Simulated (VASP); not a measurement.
# C (P-1) in VASP: notebook

The runs below take C through single point, with LDA.

Everything below comes from runs of VASP 6.6.1. Logs are shortened: lines on timing, memory, paths and dates and some standing lists are left out, and cuts for length are marked.

## (1) The cell of the first run

The typed cell holds 2 atoms: a = 3.635 Å, b = 3.635 Å, c = 3.635 Å, α = 39.49°, β = 39.49°, γ = 39.49°.

## (2) Single point, LDA (atom 1 (C) moved by (-0.150, -0.300) A along [1 1 0] and z)

File INCAR:

```
PREC = Accurate
ENCUT = 520
EDIFF = 1E-7
ISMEAR = 0
SIGMA = 0.05
LREAL = False
LASPH = True
NELM = 100
ALGO = Normal
ISIF = 2
LWAVE = False
LCHARG = False
GGA = CA
NBANDS = 11
```

File KPOINTS:

```
regular mesh
0
Gamma
  12 12 12
```

File POSCAR:

```
C
1.0
    1.2280263465      0.7090013417      3.3470108394
   -1.2280263465      0.7090013417      3.3470108394
    0.0000000000     -1.4180026834      3.3470108394
C
2
Direct
    0.0660038358      0.1523749609      0.1839889868
    0.8360000000      0.8360000000      0.8360000000
```

Potentials or basis: VASP PAW LDA potentials, release 64 (C).

Launch:

```sh
$ cat potpaw_LDA.64/C/POTCAR > POTCAR
$ mpirun -np 1 vasp_std > vasp.out
```

OUTCAR:

```text
PREC = Accurate
   ENCUT = 520
   EDIFF = 1E-7
   ISMEAR = 0
   LREAL = False
   LASPH = True
   NELM = 100
   ISIF = 2
   GGA = CA

 ion  position               nearest neighbor table
   1  0.066  0.152  0.184-   2 1.36   2 1.43   2 1.60
   2  0.836  0.836  0.836-   1 1.36   1 1.43   1 1.60

  LATTYP: Found a trigonal (rhomboedric) cell.
 ALAT       =     3.6349983727
 COS(alpha) =     0.7717362630

  Lattice vectors:

 A1 = (   1.2280263465,   0.7090013417,   3.3470108394)
 A2 = (  -1.2280263465,   0.7090013417,   3.3470108394)
 A3 = (   0.0000000000,  -1.4180026834,   3.3470108394)

Analysis of symmetry for initial positions (statically):
=====================================================================
 Subroutine PRICEL returns:
 Original cell was already a primitive cell.

 Routine SETGRP: Setting up the symmetry group for a
 trigonal (rhombohedral) supercell.

 Subroutine GETGRP returns: Found  2 space group operations
 (whereof  1 operations were pure point group operations)
 out of a pool of 12 trial point group operations.

The static configuration has the point symmetry C_1 .
 The point group associated with its full space group is S_2 .

Analysis of symmetry for dynamics (positions and initial velocities):
=====================================================================
 Subroutine PRICEL returns:
 Original cell was already a primitive cell.

 Routine SETGRP: Setting up the symmetry group for a
 trigonal (rhombohedral) supercell.

 Subroutine GETGRP returns: Found  2 space group operations
 (whereof  1 operations were pure point group operations)
 out of a pool of 12 trial point group operations.

The dynamic configuration has the point symmetry C_1 .
 The point group associated with its full space group is S_2 .

 Subroutine INISYM returns: Found  2 space group operations
 (whereof  1 operations are pure point group operations),
 and found     1 'primitive' translations

----------------------------------------------------------------------------------------

                                     Primitive cell

  volume of cell :      17.4849

  direct lattice vectors                    reciprocal lattice vectors
     1.228026347  0.709001342  3.347010839     0.407157388  0.235072428  0.099591352
    -1.228026347  0.709001342  3.347010839    -0.407157388  0.235072428  0.099591352
     0.000000000 -1.418002683  3.347010839     0.000000000 -0.470144855  0.099591352

  length of vectors
     3.634998373  3.634998373  3.634998373     0.480577384  0.480577384  0.480577384

  position of ions in fractional coordinates (direct lattice)
     0.066003836  0.152374961  0.183988987
     0.836000000  0.836000000  0.836000000

  ion indices of the primitive-cell ions
   primitive index   ion index
                 1           1
                 2           2

----------------------------------------------------------------------------------------

 KPOINTS: regular mesh

Automatic generation of k-mesh.
 Grid dimensions read from file:
 generate k-points for:   12   12   12

 Generating k-lattice:

  Cartesian coordinates                     Fractional coordinates (reciprocal lattice)
     0.033929782  0.019589369  0.008299279     0.083333333  0.000000000  0.000000000
    -0.033929782  0.019589369  0.008299279     0.000000000  0.083333333  0.000000000
     0.000000000 -0.039178738  0.008299279     0.000000000  0.000000000  0.083333333

  Length of vectors
     0.040048115  0.040048115  0.040048115

  Shift w.r.t. Gamma in fractional coordinates (k-lattice)
     0.000000000  0.000000000  0.000000000

 Subroutine IBZKPT returns following result:
 ===========================================

 Found    868 irreducible k-points:

 Following reciprocal coordinates:
            Coordinates               Weight
  0.000000  0.000000  0.000000      1.000000
  0.083333 -0.000000  0.000000      2.000000
 -0.000000  0.083333  0.000000      2.000000
  0.000000  0.000000  0.083333      2.000000
  0.166667 -0.000000  0.000000      2.000000
 -0.000000  0.166667  0.000000      2.000000
[... 16 lines left out ...]
  0.166667  0.083333  0.000000      2.000000
 -0.166667  0.000000 -0.083333      2.000000
 [... further k-points ...]
   k-points           NKPTS =    868   k-points in BZ     NKDIM =    868   number of bands    NBANDS=     11
   number of dos      NEDOS =    301   number of ions     NIONS =      2
   total plane-waves  NPLWV =  21952
   dimension x,y,z NGX =    28 NGY =   28 NGZ =   28
   dimension x,y,z NGXF=    56 NGYF=   56 NGZF=   56
   ions per type =               2
   NGX,Y,Z   is equivalent  to a cutoff of  12.81, 12.81, 12.81 a.u.
   NGXF,Y,Z  is equivalent  to a cutoff of  25.61, 25.61, 25.61 a.u.
 SYSTEM =  unknown system
   PREC   = accura    normal or accurate (medium, high low for compatibility)
   ISTART =      0    job   : 0-new  1-cont  2-samecut
   ICHARG =      2    charge: 1-file 2-atom 10-const
   ISPIN  =      1    spin polarized calculation?
   LNONCOLLINEAR =      F non collinear calculations
   LSORBIT =      F    spin-orbit coupling
   LASPH  =      T    aspherical Exc in radial PAW
   ENCUT  =  520.0 eV  38.22 Ry    6.18 a.u.   6.76  6.76  6.76*2*pi/ulx,y,z
   NELM   =    100;   NELMIN=  2; NELMDL= -5     # of ELM steps
   EDIFF  = 0.1E-06   stopping-criterion for ELM
   LREAL  =      F    real-space projection
   EDIFFG = 0.1E-05   stopping-criterion for IOM
   NSW    =      0    number of steps for IOM
   IBRION =     -1    ionic relax: 0-MD 1-quasi-New 2-CG
   NFREE  =      0    steps in history (QN), initial steepest desc. (CG)
   ISIF   =      2    stress and relaxation
   ISYM   =      2    0-nonsym 1-usesym 2-fastsym
   POTIM  = 0.5000    time-step for ionic-motion
   TEBEG  =    0.0;   TEEND  =   0.0 temperature during run
   PSTRESS=    0.0 pullay stress
   NELECT =       8.0000    total number of electrons
   NUPDOWN=      -1.0000    fix difference up-down
   EMIN   =  10.00;   EMAX   =-10.00  energy-range for DOS
   EFERMI =   0.00;   METHOD = LEGACY
   ISMEAR =     0;   SIGMA  =   0.05  broadening in eV -4-tet -1-fermi 0-gaus
   EFERMI_NEDOS =   21; number of points for ismear=-14 and -15
   IALGO  =     38    algorithm
   IMIX   =      4    mixing-type and parameters
     AMIX     =   0.40;   BMIX     =  1.00
     AMIX_MAG =   1.60;   BMIX_MAG =  1.00
  volume/ion in A,a.u.               =       8.74        59.00
  Fermi-wavevector in a.u.,A,eV,Ry     =   1.261490  2.383870 21.651724  1.591357
  Thomas-Fermi vector in A             =   2.394946
   LORBIT       =      0    0 simple, 1 ext, 2 COOP (PROOUT), +10 PAW based schemes
   GGA     = CA    functional components
   LHFCALC =     F    Hartree Fock is set to
   AEXX    =    0.0000 exact exchange contribution
   IVDW    =     0    specifies the selected vdW correction
   LEPSILON=     F    determine dielectric tensor
   LRPA    =     F    only Hartree local field effects (RPA)
 non-spin polarized calculation
 Gauss-broadening in eV      SIGMA  =   0.05
  energy-cutoff  :      520.00
  volume of cell :       17.48
 maximum number of plane-waves:       483
   NGX = 13   NGY = 13   NGZ = 13

 number of electron       8.0000000 magnetization

 Free energy of the ion-electron system (eV)
  ---------------------------------------------------
  ext. energy  EPLUGINS =         0.00000000
  ---------------------------------------------------
  free energy    TOTEN  =       -18.73318466 eV

  energy without entropy =      -18.73308028  energy(sigma->0) =      -18.73313247

 E-fermi :   4.5433     XC(G=0): -10.9223

 val. band max:        4.5042756948   @ k =   0.5000   0.1667  -0.1667
 cond. band min:       4.5574173702   @ k =  -0.0833  -0.1667   0.3333
 fundamental gap:      0.0531416754
 Fermi energy:         4.5432761292

 k-point     1 :       0.0000    0.0000    0.0000
  band No.  band energies     occupation
      1     -14.6522      2.00000
      2      -1.5519      2.00000
      3       0.7285      2.00000
      4       4.7278      0.00000
      5       6.4615      0.00000
      6      10.2568      0.00000
      7      15.4156      0.00000
      8      17.5560      0.00000
      9      17.6001      0.00000
     10      26.9635      0.00000
     11      30.0909      0.00000

 k-point     2 :       0.0833   -0.0000    0.0000
  band No.  band energies     occupation
      1     -14.4793      2.00000
      2      -1.4119      2.00000
      3       0.5086      2.00000
      4       3.7482      2.00000
      5       6.5343      0.00000
      6      10.8258      0.00000
      7      15.8797      0.00000
      8      17.2125      0.00000
      9      17.7432      0.00000
     10      27.4115      0.00000
     11      28.4167      0.00000

 k-point     3 :      -0.0000    0.0833    0.0000
  band No.  band energies     occupation
      1     -14.4827      2.00000
      2      -1.4233      2.00000
      3       0.3072      2.00000
      4       4.1514      2.00000
      5       6.5924      0.00000
      6      10.5552      0.00000
      7      15.7309      0.00000
      8      17.2234      0.00000
      9      17.8672      0.00000
     10      27.0239      0.00000
     11      29.1416      0.00000

 k-point     4 :       0.0000    0.0000    0.0833
  band No.  band energies     occupation
      1     -14.4838      2.00000
      2      -1.4235      2.00000
      3       0.2748      2.00000
      4       4.1446      2.00000
      5       6.5887      0.00000
      6      10.8491      0.00000
      7      15.3329      0.00000
      8      17.1867      0.00000
      9      18.0001      0.00000
     10      27.0066      0.00000
     11      29.5622      0.00000

 k-point     5 :       0.1667   -0.0000    0.0000
  band No.  band energies     occupation
      1     -13.9632      2.00000
      2      -1.0183      2.00000
      3      -0.0551      2.00000
      4       1.5993      2.00000
      5       6.9422      0.00000
      6      11.5640      0.00000
      7      16.1804      0.00000
      8      17.1945      0.00000
      9      18.2547      0.00000
     10      25.9157      0.00000
     11      28.1296      0.00000
[... 211 lines left out ...]
 k-point    21 :      -0.0833    0.0000   -0.0833
  band No.  band energies     occupation
      1     -14.4754      2.00000
      2      -1.4941      2.00000
      3       0.2971      2.00000
      4       4.1692      2.00000
      5       6.6969      0.00000
      6      10.5621      0.00000
      7      15.7141      0.00000
      8      17.2282      0.00000
      9      17.8629      0.00000
     10      26.9625      0.00000
     11      29.2526      0.00000

 k-point    22 :       0.0000    0.0833    0.0833
  band No.  band energies     occupation
      1     -14.4719      2.00000
      2      -1.4891      2.00000
      3       0.5017      2.00000
      4       3.7411      2.00000
      5       6.7056      0.00000
      6      10.8123      0.00000
      7      15.8729      0.00000
      8      17.1057      0.00000
      9      17.7790      0.00000
     10      27.4458      0.00000
     11      28.2436      0.00000

 k-point    23 :       0.1667    0.0833    0.0000
  band No.  band energies     occupation
      1     -14.1260      2.00000
      2      -1.3282      2.00000
      3      -0.1321      2.00000
      4       2.6091      2.00000
      5       7.0000      0.00000
      6      11.7525      0.00000
      7      15.6312      0.00000
      8      16.7437      0.00000
      9      18.5232      0.00000
     10      26.4601      0.00000
     11      27.8010      0.00000

 k-point    24 :      -0.1667    0.0000   -0.0833
  band No.  band energies     occupation
      1     -14.1229      2.00000
      2      -1.2878      2.00000
      3      -0.1114      2.00000
      4       2.6024      2.00000
      5       7.0281      0.00000
      6      11.1267      0.00000
      7      16.2796      0.00000
      8      17.2293      0.00000
      9      17.9514      0.00000
     10      26.3966      0.00000
     11      27.9445      0.00000

 [... further k-points ...]

------------------------ aborting loop because EDIFF is reached ----------------------------------------

  FORCE on cell =-STRESS in cart. coord.  units (eV):
  Direction    XX          YY          ZZ          XY          YZ          ZX
  --------------------------------------------------------------------------------------
  -------------------------------------------------------------------------------------
  Total       -0.0669865      1.2056592     -2.3771692     -0.3677862     -1.4511742     -1.0650412
  in kB       -6.1381131    110.4770379   -217.8249191    -33.7010099   -132.9740894    -97.5919222
  external PRESSURE =     -37.8286648 kB  Pullay stress =       0.0000000 kB

 VOLUME and BASIS-vectors are now :
 -----------------------------------------------------------------------------
  energy-cutoff  :      520.00
  volume of cell :       17.48
      direct lattice vectors                 reciprocal lattice vectors
     1.228026347  0.709001342  3.347010839     0.407157388  0.235072428  0.099591352
    -1.228026347  0.709001342  3.347010839    -0.407157388  0.235072428  0.099591352
     0.000000000 -1.418002683  3.347010839     0.000000000 -0.470144855  0.099591352

 POSITION                                       TOTAL-FORCE (eV/Angst)
 -----------------------------------------------------------------------------------
     -0.10607     -0.10607      1.34673         3.115815      4.259195      5.249461
      0.00000      0.00000      8.39430        -3.115815     -4.259195     -5.249461
 -----------------------------------------------------------------------------------
    total drift:                                0.000000      0.000001     -0.000001

  FREE ENERGIE OF THE ION-ELECTRON SYSTEM (eV)
  ---------------------------------------------------
  free  energy   TOTEN  =       -18.7331846613 eV

  energy  without entropy=      -18.7330802802  energy(sigma->0) =      -18.73313247
```

Wall time 99 s (1 thread of Intel Xeon 6975P-C (Granite Rapids), shared host); peak memory 0.24 GiB.

What came out:

```
Free energy            : -18.7332 eV
Pressure               : -3.8 GPa
Largest force          : 7.444 eV/Å
Band gap on the k mesh : zero (bands 4 and 5 overlap by 0.47 eV)
```

Forces on the atoms (eV/Å):
```
C    3.116  4.259  5.249
C   -3.116 -4.259 -5.249
```

Caveat: the cell differs from its parent crystal (atom 1 (C) moved by (-0.150, -0.300) A along [1 1 0] and z); the stress differs along the axes, from -22 to 11 GPa; forces of over 1 eV/Å act on the atoms, so gaps and moduli don't describe the material at rest.

(Part 1 of 2 ends here.)

The gap in the log of VASP goes by the Fermi energy; the results here count the filled bands.